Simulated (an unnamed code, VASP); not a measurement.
**NbMo7S16 in VASP and in the unnamed code**

INCAR

```
  ALGO = Normal
  EDIFF = 1E-6
  ENCUT = 500
  GGA = PS
  GGA_COMPAT = F
  ISIF = 2
  ISMEAR = 0
  ISPIN = 2
  KPAR = 4
  LASPH = T
  LCHARG = T
  LMAXMIX = 4
  LORBIT = 11
  LREAL = F
  LVHAR = T
  LWAVE = F
  MAGMOM = 1 0 0 0 0 0 0 0 0 0 0 0 0 0 0 0 0 0 0 0 0 0 0 0
  NBANDS = 126
  NELM = 200
  PREC = Accurate
  SIGMA = 0.05
```

Contents of KPOINTS:

```
k-points
0
Gamma
  3 3 2
```

The input POSCAR:

```
NbMo7S16
1.0
    6.3379961000      0.0000000000      0.0000000000
   -3.1689980000      5.4888656000      0.0000000000
    0.0000000000      0.0000000000     12.3240000000
Nb Mo S
1 7 16
Direct
    0.1665692723      0.3326280205      0.2500082342
    0.1677609770      0.8332239980      0.2500088981
    0.6659727757      0.3314379391      0.2500099668
    0.6659752849      0.8332218550      0.2500096546
    0.3337309524      0.1661954332      0.7499741514
    0.3337233724      0.6662631319      0.7499739066
    0.8336550192      0.1661919007      0.7499737799
    0.8337061658      0.6662166111      0.7499735556
    0.1670369235      0.3328823373      0.6243816583
    0.1670811624      0.8329077560      0.6243734562
    0.6670209447      0.3328438743      0.6243725799
    0.6670133932      0.8329004746      0.6243738852
    0.3358608340      0.1633359526      0.1226984533
    0.3358614997      0.6712096578      0.1226995398
    0.8279856875      0.1633359105      0.1227001287
    0.8332363532      0.6659635887      0.1250931722
    0.1670368678      0.3328826900      0.8755662150
    0.1670818047      0.8329081002      0.8755748519
    0.6670212672      0.3328440864      0.8755752199
    0.6670134326      0.8329007965      0.8755730117
    0.3358589637      0.1633356313      0.3773193466
    0.3358598840      0.6712077552      0.3773180970
    0.8279869414      0.1633363611      0.3773186186
    0.8332360175      0.6659631383      0.3749249967
```

Input for the unnamed code:

```yaml
crystal:
  lattice:
    - [6.3379961, 0.0, 0.0]
    - [-3.168998, 5.4888656, 0.0]
    - [0.0, 0.0, 12.324]
  atoms:
    - { symbol: Nb, position: [0.1665692723, 0.3326280205, 0.2500082342], spin: 1.0 }
    - { symbol: Mo, position: [0.167760977, 0.833223998, 0.2500088981] }
    - { symbol: Mo, position: [0.6659727757, 0.3314379391, 0.2500099668] }
    - { symbol: Mo, position: [0.6659752849, 0.833221855, 0.2500096546] }
    - { symbol: Mo, position: [0.3337309524, 0.1661954332, 0.7499741514] }
    - { symbol: Mo, position: [0.3337233724, 0.6662631319, 0.7499739066] }
    - { symbol: Mo, position: [0.8336550192, 0.1661919007, 0.7499737799] }
    - { symbol: Mo, position: [0.8337061658, 0.6662166111, 0.7499735556] }
    - { symbol: S, position: [0.1670369235, 0.3328823373, 0.6243816583] }
    - { symbol: S, position: [0.1670811624, 0.832907756, 0.6243734562] }
    - { symbol: S, position: [0.6670209447, 0.3328438743, 0.6243725799] }
    - { symbol: S, position: [0.6670133932, 0.8329004746, 0.6243738852] }
    - { symbol: S, position: [0.335860834, 0.1633359526, 0.1226984533] }
    - { symbol: S, position: [0.3358614997, 0.6712096578, 0.1226995398] }
    - { symbol: S, position: [0.8279856875, 0.1633359105, 0.1227001287] }
    - { symbol: S, position: [0.8332363532, 0.6659635887, 0.1250931722] }
    - { symbol: S, position: [0.1670368678, 0.33288269, 0.875566215] }
    - { symbol: S, position: [0.1670818047, 0.8329081002, 0.8755748519] }
    - { symbol: S, position: [0.6670212672, 0.3328440864, 0.8755752199] }
    - { symbol: S, position: [0.6670134326, 0.8329007965, 0.8755730117] }
    - { symbol: S, position: [0.3358589637, 0.1633356313, 0.3773193466] }
    - { symbol: S, position: [0.335859884, 0.6712077552, 0.377318097] }
    - { symbol: S, position: [0.8279869414, 0.1633363611, 0.3773186186] }
    - { symbol: S, position: [0.8332360175, 0.6659631383, 0.3749249967] }
basis:
  ecutwfc: 420
  ecutrho_ratio: 4
kpoints:
  mp_grid: { grid: [3, 3, 2] }
hamiltonian:
  xc: pbesol
scf:
  occupations: { method: gaussian, width: 0.05 }
  lower_state_search: "off"
  max_iter: 150
output:
  forces: true
  stress: true
  eigenvalues: true
  populations: true
  hubbard: { sites: [{ site: 0, l: d }] }
magnetization:
  spin_polarized: true
```

Alike in both runs: task single point; functional PBEsol; k mesh 3 × 3 × 2; occupations gaussian, width 0.05 eV; collinear spin.

|  | VASP | unnamed code |
| --- | --- | --- |
| version | VASP 6.6.1 | unnamed code |
| potentials or method | VASP PAW PBE potentials, release 64 (Nb_sv, Mo_sv, S) | scalar-relativistic, plane waves, PAW |
| plane-wave cutoff (eV) | 500 | 420 |
| valence electrons in the cell | 207 | 207 |

|  | VASP | unnamed code | unnamed code less VASP |
| --- | --- | --- | --- |
| gap on the k mesh at the Fermi level (eV) | none | none | - |
| pressure (GPa) | -0.4 | -0.3 | +0.05 |
| traceless stress, the component that is largest in VASP (GPa) | 0.12 | 0.13 | +0.007 |
| rms of the force components (eV/Å) | 0.012 | 0.008 | -0.0037 |
| net moment per atom (μB) | 0.00 | 0.00 | 0.000 |

VASP's potentials were made for PBE, not for PBEsol. Atom by atom the forces differ by 0.004 eV/Å (rms over components). A gap of «none» marks a metal or a gap that the smearing closes. The unnamed code's warnings: seeded moment not kept.

The k mesh is coarse, so the values compare programs but aren't converged.

Time and hardware:

- unnamed code: 39 s of wall time on 8 threads of an AMD EPYC 7R43 (Zen 3), started by `dft run input.yaml --threads 8 --pin off --max-ram 16384MiB --backend cpu --events-out ev --progress --plain --runs-dir out`.

Each run was timed once on a shared host, so it is rough. A time includes anything else that the run computed. The unnamed code was a development build.
